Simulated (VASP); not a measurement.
# FeSi16 (a cell with a defect) in VASP: a series of runs

The runs below take FeSi16 (a cell with a defect) through relaxation of the atoms, with PBE+D3(BJ).

Program: VASP 6.6.1. These are calculated values, not measurements. Logs are shortened: lines on timing, memory, paths and dates and some standing lists are left out, and cuts for length are marked.

**1. The cell of the first run**

The cell holds a defect, 17 atoms: a = 7.679 Å, b = 7.679 Å, c = 7.679 Å, α = 60.00°, β = 60.00°, γ = 60.00°.

**2. Relaxation of the atoms, PBE+D3(BJ), collinear spin, ferromagnetic start**

INCAR reads:

```
  PREC = Accurate
  ENCUT = 520
  EDIFF = 1E-6
  ISMEAR = 0
  SIGMA = 0.05
  LREAL = Auto
  LASPH = T
  NELM = 150
  ALGO = Normal
  ISIF = 2
  LWAVE = F
  LCHARG = F
  ISPIN = 2
  MAGMOM = 0 0 0 0 0 0 0 0 0 0 0 0 0 0 0 0 2.5
  LORBIT = 11
  LMAXMIX = 4
  GGA = PE
  IVDW = 12
  IBRION = 2
  NSW = 80
  EDIFFG = -0.03
  KPAR = 2
```

KPOINTS reads:

```
Automatic mesh
0
Gamma
  2 2 2
```

POSCAR reads:

```
FeSi16
1.0
    0.0000000000      5.4300000000      5.4300000000
    5.4300000000      0.0000000000      5.4300000000
    5.4300000000      5.4300000000      0.0000000000
Si Fe
16 1
Direct
    0.0000000000      0.0000000000      0.0000000000
    0.1250000000      0.1250000000      0.1250000000
    0.0000000000      0.0000000000      0.5000000000
    0.1250000000      0.1250000000      0.6250000000
    0.0000000000      0.5000000000      0.0000000000
    0.1250000000      0.6250000000      0.1250000000
    0.0000000000      0.5000000000      0.5000000000
    0.1250000000      0.6250000000      0.6250000000
    0.5000000000      0.0000000000      0.0000000000
    0.6250000000      0.1250000000      0.1250000000
    0.5000000000      0.0000000000      0.5000000000
    0.6250000000      0.1250000000      0.6250000000
    0.5000000000      0.5000000000      0.0000000000
    0.6250000000      0.6250000000      0.1250000000
    0.5000000000      0.5000000000      0.5000000000
    0.6250000000      0.6250000000      0.6250000000
    0.7582847000      0.2476880000      0.7576549000
```

Potentials or basis: VASP PAW PBE potentials, release 64 (Si, Fe).

Launch:

```sh
cat potpaw_PBE.64/Si/POTCAR potpaw_PBE.64/Fe/POTCAR > POTCAR
mpirun -np 4 vasp_std > vasp.out
```

OUTCAR:

```text
PREC = Accurate
   ENCUT = 520
   EDIFF = 1E-6
   ISMEAR = 0
   LREAL = Auto
   LASPH = T
   NELM = 150
   ISIF = 2
   ISPIN = 2
   LORBIT = 11
   GGA = PE
   IVDW = 12
   IBRION = 2
   NSW = 80
   EDIFFG = -0.03
 IVDW          = 12

 ion  position               nearest neighbor table
   1  0.000  0.000  0.000-   2 2.35   4 2.35   6 2.35  10 2.35  17 2.63
   2  0.125  0.125  0.125-   1 2.35   3 2.35   5 2.35   9 2.35
   3  0.000  0.000  0.500-   2 2.35   4 2.35   8 2.35  12 2.35  17 2.75
   4  0.125  0.125  0.625-  17 2.30   3 2.35   7 2.35  11 2.35   1 2.35
   5  0.000  0.500  0.000-   2 2.35   6 2.35   8 2.35  14 2.35
   6  0.125  0.625  0.125-   1 2.35   5 2.35   7 2.35  13 2.35
   7  0.000  0.500  0.500-   4 2.35   6 2.35   8 2.35  16 2.35  17 2.68
   8  0.125  0.625  0.625-   3 2.35   5 2.35   7 2.35  15 2.35
   9  0.500  0.000  0.000-   2 2.35  10 2.35  12 2.35  14 2.35  17 2.75
  10  0.625  0.125  0.125-  17 2.30   9 2.35  11 2.35  13 2.35   1 2.35
  11  0.500  0.000  0.500-   4 2.35  10 2.35  12 2.35  16 2.35
  12  0.625  0.125  0.625-   3 2.35   9 2.35  11 2.35  15 2.35  17 2.44
  13  0.500  0.500  0.000-   6 2.35  10 2.35  14 2.35  16 2.35  17 2.69
  14  0.625  0.625  0.125-   5 2.35   9 2.35  13 2.35  15 2.35
  15  0.500  0.500  0.500-   8 2.35  12 2.35  14 2.35  16 2.35  17 2.80
  16  0.625  0.625  0.625-   7 2.35  11 2.35  13 2.35  15 2.35  17 2.37
  17  0.758  0.248  0.758-   4 2.30  10 2.30  16 2.37  12 2.44   1 2.63   7 2.68  13 2.69   3 2.75
                             9 2.75  15 2.80

  LATTYP: Found a face centered cubic cell.
 ALAT       =    10.8600000000

  Lattice vectors:

 A1 = (   0.0000000000,   5.4300000000,   5.4300000000)
 A2 = (   5.4300000000,   0.0000000000,   5.4300000000)
 A3 = (   5.4300000000,   5.4300000000,   0.0000000000)

Analysis of symmetry for initial positions (statically):
=====================================================================
 Subroutine PRICEL returns:
 Original cell was already a primitive cell.

 Routine SETGRP: Setting up the symmetry group for a
 face centered cubic supercell.

 Subroutine GETGRP returns: Found  1 space group operations
 (whereof  1 operations were pure point group operations)
 out of a pool of 48 trial point group operations.

The static configuration has the point symmetry C_1 .

Analysis of symmetry for dynamics (positions and initial velocities):
=====================================================================
 Subroutine PRICEL returns:
 Original cell was already a primitive cell.

 Routine SETGRP: Setting up the symmetry group for a
 face centered cubic supercell.

 Subroutine GETGRP returns: Found  1 space group operations
 (whereof  1 operations were pure point group operations)
 out of a pool of 48 trial point group operations.

The dynamic configuration has the point symmetry C_1 .

Analysis of structural, dynamic, and magnetic symmetry:
=====================================================================
 Subroutine PRICEL returns:
 Original cell was already a primitive cell.

 Routine SETGRP: Setting up the symmetry group for a
 face centered cubic supercell.

 Subroutine GETGRP returns: Found  1 space group operations
 (whereof  1 operations were pure point group operations)
 out of a pool of 48 trial point group operations.

The overall configuration has the point symmetry C_1 .

 Subroutine INISYM returns: Found  1 space group operations
 (whereof  1 operations are pure point group operations),
 and found     1 'primitive' translations

----------------------------------------------------------------------------------------

                                     Primitive cell

  volume of cell :     320.2060

  direct lattice vectors                    reciprocal lattice vectors
     0.000000000  5.430000000  5.430000000    -0.092081031  0.092081031  0.092081031
     5.430000000  0.000000000  5.430000000     0.092081031 -0.092081031  0.092081031
     5.430000000  5.430000000  0.000000000     0.092081031  0.092081031 -0.092081031

  length of vectors
[... 47 lines left out ...]
   EFERMI =   0.00;   METHOD = LEGACY
   ISMEAR =     0;   SIGMA  =   0.05  broadening in eV -4-tet -1-fermi 0-gaus
   EFERMI_NEDOS =   21; number of points for ismear=-14 and -15
   IALGO  =     38    algorithm
   IMIX   =      4    mixing-type and parameters
     AMIX     =   0.40;   BMIX     =  1.00
     AMIX_MAG =   1.60;   BMIX_MAG =  1.00
  volume/ion in A,a.u.               =      18.84       127.11
  Fermi-wavevector in a.u.,A,eV,Ry     =   0.995503  1.881228 13.483726  0.991026
  Thomas-Fermi vector in A             =   2.127527
   LORBIT       =     11    0 simple, 1 ext, 2 COOP (PROOUT), +10 PAW based schemes
   GGA     = PE    functional components
   LHFCALC =     F    Hartree Fock is set to
   AEXX    =    0.0000 exact exchange contribution
   IVDW    =    12    specifies the selected vdW correction
   LEPSILON=     F    determine dielectric tensor
   LRPA    =     F    only Hartree local field effects (RPA)
 conjugate gradient relaxation of ions
 spin polarized calculation
 Gauss-broadening in eV      SIGMA  =   0.05
  energy-cutoff  :      520.00
  volume of cell :      320.21
 maximum number of plane-waves:      8646
 NGX is ok and might be reduce to    60

--------------------------------------- Ionic step        1  -------------------------------------------

 number of electron      72.0000005 magnetization       2.2406992

 Free energy of the ion-electron system (eV)
  ---------------------------------------------------
  ext. energy  EPLUGINS =         0.00000000
  ---------------------------------------------------
  free energy    TOTEN  =       -92.25847918 eV

  energy without entropy =      -92.25244136  energy(sigma->0) =      -92.25546027

------------------------ aborting loop because EDIFF is reached ----------------------------------------

 Edisp (eV)   -5.51551

 E8    (eV) :    -2.2920
[... 376 lines left out ...]
--------------------------------------- Ionic step        8  -------------------------------------------

 number of electron      72.0000002 magnetization       2.2488011

 Free energy of the ion-electron system (eV)
  ---------------------------------------------------
  ext. energy  EPLUGINS =         0.00000000
  ---------------------------------------------------
  free energy    TOTEN  =       -92.30928033 eV

  energy without entropy =      -92.30159197  energy(sigma->0) =      -92.30543615

 E-fermi :   6.3357     XC(G=0):  -9.6829

 val. band max:        6.3065507048   @ k =   0.5000   0.0000   0.5000
 cond. band min:       6.3433577188   @ k =   0.0000   0.0000   0.0000
 fundamental gap:      0.0368070140
 Fermi energy:         6.3356543371

 spin component 1

 k-point     1 :       0.0000    0.0000    0.0000
  band No.  band energies     occupation
      1      -6.0162      1.00000
      2      -3.6490      1.00000
      3      -3.6443      1.00000
      4      -3.6393      1.00000
      5      -3.6391      1.00000
      6      -2.0272      1.00000
[... 381 lines left out ...]
     45       9.2644      0.00000
     46      10.3015      0.00000
 Fermi energy:         6.3356543371

 spin component 2

 k-point     1 :       0.0000    0.0000    0.0000
  band No.  band energies     occupation
      1      -5.9748      1.00000
      2      -3.6111      1.00000
      3      -3.6041      1.00000
      4      -3.6027      1.00000
      5      -3.5954      1.00000
      6      -1.9966      1.00000
[... 429 lines left out ...]
  FREE ENERGIE OF THE ION-ELECTRON SYSTEM (eV)
  ---------------------------------------------------
  free  energy   TOTEN  =       -97.8241200835 eV

  energy  without entropy=      -97.8164317261  energy(sigma->0) =      -97.82027590

 reached required accuracy - stopping structural energy minimisation

 total charge

# of ion       s       p       d       tot
------------------------------------------
    1        0.733   0.951   0.000   1.684
    2        0.741   0.948   0.000   1.689
    3        0.734   0.952   0.000   1.686
    4        0.732   0.963   0.000   1.695
    5        0.739   0.966   0.000   1.705
    6        0.741   0.948   0.000   1.688
[... 9 lines left out ...]
   16        0.733   0.963   0.000   1.696
   17        0.373   0.415   6.528   7.316
--------------------------------------------------
tot         12.168  15.669   6.528  34.365

 magnetization (x)

# of ion       s       p       d       tot
------------------------------------------
    1       -0.000   0.006   0.000   0.006
    2        0.002   0.009   0.000   0.011
    3       -0.000   0.004   0.000   0.004
    4        0.003   0.035   0.000   0.038
    5       -0.001  -0.001   0.000  -0.002
    6        0.002   0.009   0.000   0.011
[... 9 lines left out ...]
   16        0.002   0.035   0.000   0.036
   17        0.013   0.010   1.702   1.725
--------------------------------------------------
tot          0.027   0.205   1.702   1.933
```

Run time: 11 min. Hardware: 4 MPI ranks of Intel Xeon Platinum 8488C (Sapphire Rapids), shared host; peak memory 0.48 GiB.

Results:

```
Free energy                                           : -97.8241 eV
Energy gained by relaxing                             : 2.9 meV/atom
Ionic steps                                           : 8
Pressure after relaxing                               : -0.4 GPa
Largest force after relaxing                          : 0.020 eV/Å
Net moment                                            : 2.25 μB per cell
Site moments                                          : Si +0.01, +0.00, +0.04, -0.00 (each value once); Fe +1.73 μB
Valence electrons inside the program's atomic spheres : Si 1.68, 1.69, 1.70, 1.71 (each value once); Fe 7.32
Dispersion energy per atom                            : -0.324 eV
```

Forces in eV/Å, atoms in the order of the input:
```
Si  -0.001 -0.020 -0.001
Si  -0.002 -0.009 -0.003
Si   0.005  0.003  0.007
Si  -0.003  0.004  0.011
Si   0.000  0.013  0.001
Si   0.005 -0.009  0.004
Si  -0.008  0.001 -0.002
Si   0.008 -0.005 -0.005
Si   0.006  0.002  0.004
Si   0.010  0.003 -0.002
Si  -0.009  0.017 -0.007
Si   0.000 -0.006  0.000
Si  -0.001  0.000 -0.008
Si  -0.005 -0.005  0.007
Si   0.000 -0.006  0.000
Si  -0.001  0.002 -0.001
Fe  -0.004  0.016 -0.003
```

Stress tensor (GPa, compression positive):
```
-0.42  0.02  0.16
 0.02 -0.42  0.01
 0.16  0.01 -0.42
```

Step by step:
```csv
step,energy change (eV),largest force (eV/Å),pressure (GPa)
1,0.0000,0.6531,-0.18
2,-0.0396,0.2170,-0.40
3,-0.0398,0.2097,-0.40
4,-0.0446,0.1650,-0.41
5,-0.0464,0.1311,-0.42
6,-0.0492,0.0484,-0.41
7,-0.0495,0.0582,-0.40
8,-0.0501,0.0201,-0.42
```

Final structure:
```
Si Fe
1.0
     0.00000    5.43000    5.43000
     5.43000    0.00000    5.43000
     5.43000    5.43000    0.00000
Si Fe
16 1
Direct
  0.00066 0.99945 0.00052
  0.12412 0.12697 0.12415
  0.00276 0.99888 0.49909
  0.13034 0.12351 0.62274
  0.00013 0.49993 0.00012
  0.12418 0.62468 0.12420
  0.00199 0.49987 0.49921
  0.12385 0.62443 0.62715
  0.49908 0.99885 0.00272
  0.62277 0.12359 0.13016
  0.50258 0.99898 0.50235
  0.62489 0.12548 0.62493
  0.49920 0.49996 0.00195
  0.62717 0.62441 0.12386
  0.49859 0.50210 0.49857
  0.62404 0.62726 0.62409
  0.75197 0.24936 0.75183
```

Levels at points of the mesh, in eV from the Fermi level:
Spin up:
```csv
k point,band 35,band 36,band 37,band 38,band 39,band 40
"(0.00, 0.00, 0.00)",-0.22,-0.15,-0.11,-0.09,0.58,0.58
"(0.50, 0.00, 0.00)",-0.79,-0.29,-0.27,0.75,1.29,1.33
"(0.00, 0.50, 0.00)",-0.79,-0.29,-0.26,0.77,1.27,1.34
"(0.00, 0.00, 0.50)",-0.79,-0.29,-0.27,0.76,1.29,1.33
"(0.50, 0.50, 0.50)",-0.80,-0.28,-0.26,0.78,1.26,1.35
"(0.50, 0.50, 0.00)",-0.80,-0.79,-0.20,0.79,1.28,2.07
"(0.00, 0.50, 0.50)",-0.80,-0.79,-0.20,0.79,1.28,2.07
"(0.50, 0.00, 0.50)",-0.80,-0.79,-0.20,0.79,1.28,2.06
```
Spin down:
```csv
k point,band 33,band 34,band 35,band 36,band 37,band 38
"(0.00, 0.00, 0.00)",-0.07,-0.04,0.01,0.03,0.39,0.39
"(0.50, 0.00, 0.00)",-0.64,-0.13,-0.09,0.66,0.68,0.87
"(0.00, 0.50, 0.00)",-0.66,-0.12,-0.07,0.65,0.69,0.89
"(0.00, 0.00, 0.50)",-0.64,-0.13,-0.09,0.66,0.68,0.87
"(0.50, 0.50, 0.50)",-0.67,-0.10,-0.07,0.66,0.68,0.90
"(0.50, 0.50, 0.00)",-0.87,-0.07,-0.05,0.16,1.10,1.31
"(0.00, 0.50, 0.50)",-0.87,-0.07,-0.05,0.16,1.10,1.31
"(0.50, 0.00, 0.50)",-0.87,-0.09,-0.03,0.16,1.10,1.31
```

Caveat: the k points lie up to 0.50 Å⁻¹ apart.

**3. Relaxation of the atoms, PBE+D3(BJ), collinear spin, ferromagnetic start**

INCAR reads:

```
SYSTEM = FeSi16
PREC = Accurate ; ENCUT = 520
EDIFF = 1E-7 ; ISMEAR = 0
SIGMA = 0.05 ; LREAL = Auto
LASPH = .True. ; NELM = 150
ALGO = Normal ; ISIF = 2
LWAVE = .False. ; LCHARG = .False.
ISPIN = 2 ; MAGMOM = 0 0 0 0 0 0 0 0 0 0 0 0 0 0 0 0 2.5
LORBIT = 11 ; LMAXMIX = 4
GGA = PE ; IVDW = 12
IBRION = 2 ; NSW = 80
EDIFFG = -0.03 ; KPAR = 2
```

KPOINTS reads:

```
Automatic mesh
0
Gamma
  2 2 2
  0 0 0
```

Changes to POSCAR since step 2:

```diff
@@ -24,2 +24,2 @@
     0.6250000000      0.6250000000      0.6250000000
-    0.7582847000      0.2476880000      0.7576549000
+    0.8803456500      0.3791100100      0.3674865100
```

Potentials or basis: VASP PAW PBE potentials, release 64 (Si, Fe).

Launch:

```sh
cat potpaw_PBE.64/Si/POTCAR potpaw_PBE.64/Fe/POTCAR > POTCAR
mpirun -np 4 vasp_std > vasp.out
```

It took 15 min on 4 MPI ranks of Intel Xeon Platinum 8488C (Sapphire Rapids), shared host; peak memory 0.48 GiB.

Results (log left out):

```
Free energy                                           : -97.8237 eV
Energy gained by relaxing                             : 2.0 meV/atom
Ionic steps                                           : 8
Pressure after relaxing                               : -0.4 GPa
Largest force after relaxing                          : 0.023 eV/Å
Net moment                                            : 2.25 μB per cell
Site moments                                          : Si +0.01, +0.00, +0.04, -0.00 (each value once); Fe +1.73 μB
Valence electrons inside the program's atomic spheres : Si 1.69, 1.70, 1.71 (each value once); Fe 7.32
Dispersion energy per atom                            : -0.324 eV
```

Forces on the atoms (eV/Å):
```
Si   0.000  0.008 -0.006
Si   0.008 -0.007  0.003
Si   0.004  0.002 -0.003
Si   0.005  0.000 -0.001
Si  -0.009 -0.008  0.006
Si  -0.001 -0.002 -0.020
Si   0.006  0.007 -0.002
Si  -0.008 -0.008  0.020
Si   0.006  0.006 -0.007
Si  -0.004 -0.004  0.009
Si  -0.004 -0.005 -0.002
Si   0.001  0.001 -0.008
Si   0.008  0.000 -0.006
Si  -0.006  0.008  0.003
Si   0.002  0.003 -0.005
Si   0.001  0.005  0.000
Fe  -0.008 -0.007  0.019
```

Stress tensor (GPa, compression positive):
```
-0.41 -0.13  0.04
-0.13 -0.41  0.04
 0.04  0.04 -0.41
```

The path:
| step | energy change (eV) | largest force (eV/Å) | pressure (GPa) |
| --- | --- | --- | --- |
| 1 | 0.0000 | 0.6310 | -0.22 |
| 2 | -0.0304 | 0.1286 | -0.42 |
| 3 | -0.0306 | 0.1391 | -0.42 |
| 4 | -0.0325 | 0.0975 | -0.42 |
| 5 | -0.0328 | 0.0909 | -0.42 |
| 6 | -0.0339 | 0.0353 | -0.41 |
| 7 | -0.0341 | 0.0394 | -0.40 |
| 8 | -0.0345 | 0.0230 | -0.41 |

Final structure:
```cif
data_structure
_symmetry_space_group_name_H-M 'P 1'
_symmetry_Int_Tables_number 1
_cell_length_a 7.6792
_cell_length_b 7.6792
_cell_length_c 7.6792
_cell_angle_alpha 60.000
_cell_angle_beta 60.000
_cell_angle_gamma 60.000
_cell_volume 320.21
loop_
_atom_site_label
_atom_site_type_symbol
_atom_site_fract_x
_atom_site_fract_y
_atom_site_fract_z
_atom_site_occupancy
Si1 Si 0.99799 0.00041 0.00093 1
Si2 Si 0.12596 0.12528 0.12298 1
Si3 Si 0.00026 0.99806 0.50103 1
Si4 Si 0.12621 0.12451 0.62590 1
Si5 Si 0.00159 0.50162 0.99478 1
Si6 Si 0.12569 0.62567 0.12375 1
Si7 Si 0.00092 0.50095 0.50177 1
Si8 Si 0.12674 0.62638 0.62249 1
Si9 Si 0.50048 0.00052 0.00112 1
Si10 Si 0.62512 0.12510 0.12484 1
Si11 Si 0.50061 0.00065 0.49777 1
Si12 Si 0.62378 0.12360 0.62624 1
Si13 Si 0.50039 0.49798 0.00096 1
Si14 Si 0.62534 0.62597 0.12286 1
Si15 Si 0.49839 0.50017 0.50091 1
Si16 Si 0.62457 0.62624 0.62594 1
Fe1 Fe 0.87630 0.37600 0.37321 1
```

Levels at points of the mesh, in eV from the Fermi level:
Spin up:
```csv
k point,band 33,band 34,band 35,band 36,band 37,band 38,band 39,band 40,band 41,band 42
"(0.00, 0.00, 0.00)",-0.25,-0.25,-0.21,-0.13,-0.12,-0.09,0.59,0.59,0.85,0.85
"(0.50, 0.00, 0.00)",-1.28,-0.81,-0.79,-0.27,-0.26,0.78,1.27,1.35,1.36,1.51
"(0.00, 0.50, 0.00)",-1.28,-0.81,-0.79,-0.28,-0.26,0.78,1.28,1.35,1.36,1.51
"(0.00, 0.00, 0.50)",-1.28,-0.80,-0.79,-0.28,-0.27,0.76,1.29,1.34,1.35,1.50
"(0.50, 0.50, 0.50)",-1.28,-0.81,-0.79,-0.28,-0.26,0.77,1.28,1.34,1.35,1.51
"(0.50, 0.50, 0.00)",-1.54,-1.41,-0.80,-0.79,-0.19,0.80,1.29,2.07,2.08,2.09
"(0.00, 0.50, 0.50)",-1.55,-1.41,-0.79,-0.79,-0.19,0.80,1.29,2.07,2.08,2.09
"(0.50, 0.00, 0.50)",-1.55,-1.41,-0.79,-0.79,-0.19,0.80,1.29,2.07,2.08,2.09
```
Spin down:
| k point | band 31 | band 32 | band 33 | band 34 | band 35 | band 36 | band 37 | band 38 | band 39 | band 40 |
| --- | --- | --- | --- | --- | --- | --- | --- | --- | --- | --- |
| (0.00, 0.00, 0.00) | -0.81 | -0.81 | -0.05 | -0.04 | 0.00 | 0.03 | 0.40 | 0.40 | 1.02 | 1.02 |
| (0.50, 0.00, 0.00) | -1.03 | -1.03 | -0.66 | -0.10 | -0.07 | 0.66 | 0.68 | 0.90 | 1.38 | 1.46 |
| (0.00, 0.50, 0.00) | -1.03 | -1.03 | -0.65 | -0.10 | -0.07 | 0.66 | 0.68 | 0.90 | 1.38 | 1.46 |
| (0.00, 0.00, 0.50) | -1.04 | -1.03 | -0.63 | -0.11 | -0.10 | 0.67 | 0.68 | 0.88 | 1.40 | 1.45 |
| (0.50, 0.50, 0.50) | -1.04 | -1.03 | -0.64 | -0.11 | -0.08 | 0.67 | 0.68 | 0.89 | 1.39 | 1.45 |
| (0.50, 0.50, 0.00) | -1.64 | -1.49 | -0.87 | -0.07 | -0.03 | 0.16 | 1.11 | 1.32 | 1.52 | 2.09 |
| (0.00, 0.50, 0.50) | -1.64 | -1.49 | -0.86 | -0.06 | -0.05 | 0.16 | 1.11 | 1.31 | 1.52 | 2.09 |
| (0.50, 0.00, 0.50) | -1.64 | -1.49 | -0.86 | -0.06 | -0.05 | 0.16 | 1.11 | 1.31 | 1.52 | 2.09 |

Caveat: the k points lie up to 0.50 Å⁻¹ apart.
